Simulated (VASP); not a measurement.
Runs of VASP 6.6.1 on Tl. The structure is hexagonal, space group P6_3/mmc (No. 194). Conventional cell: a = 3.539 Å, b = 3.539 Å, c = 5.562 Å, α = 90.00°, β = 90.00°, γ = 120.00°. Tl (site symmetry -6m2) has 12 Tl at 3.45 to 3.54 Å within 4.5 Å. 

```csv
k mesh,smearing,gap on the mesh (eV),pressure (GPa)
5 × 5 × 3,fermi-dirac 0.1 eV,none,0.1
3 × 3 × 2,fermi-dirac 0.1 eV,none,0.1
10 × 10 × 6,fermi-dirac 0.03 eV,none,-0.1
10 × 10 × 6,fermi-dirac 0.3 eV,none,0.3
6 × 6 × 4,fermi-dirac 0.1 eV,none,-0.1
8 × 8 × 5,fermi-dirac 0.1 eV,none,(a)
10 × 10 × 6,fermi-dirac 0.1 eV,none,0.0
```

Alike in all rows: task single point; level r2SCAN; potentials or basis VASP PAW PBE potentials, release 64 (Tl_d); no spin polarisation; cell as given; cutoff (eV) 520.

**Question.** Estimate the missing entries.

**Answer.** (a) 0.2.

Caveats: some runs use coarse meshes; the PAW data sets were made with another functional, which shifts forces and pressure a little; spin-orbit coupling is left out, which moves the levels of the heavy elements; so wide a smearing shifts energies and pressures (at least some runs).

A k mesh can miss the band edges, and the runs leave out spin-orbit coupling on Tl.

A gap of «none» marks levels without a gap at the run's occupations.

Cost: 7 timed runs behind this (r2SCAN single point; inputs of 2 atoms) took 23 s to 4.4 min of wall time each (median 2.4 min), on one MPI rank of various Intel Xeon processors. Launch command: `mpirun -np 1 vasp_std > vasp.out`. The hosts were shared with other jobs, which can slow a run.
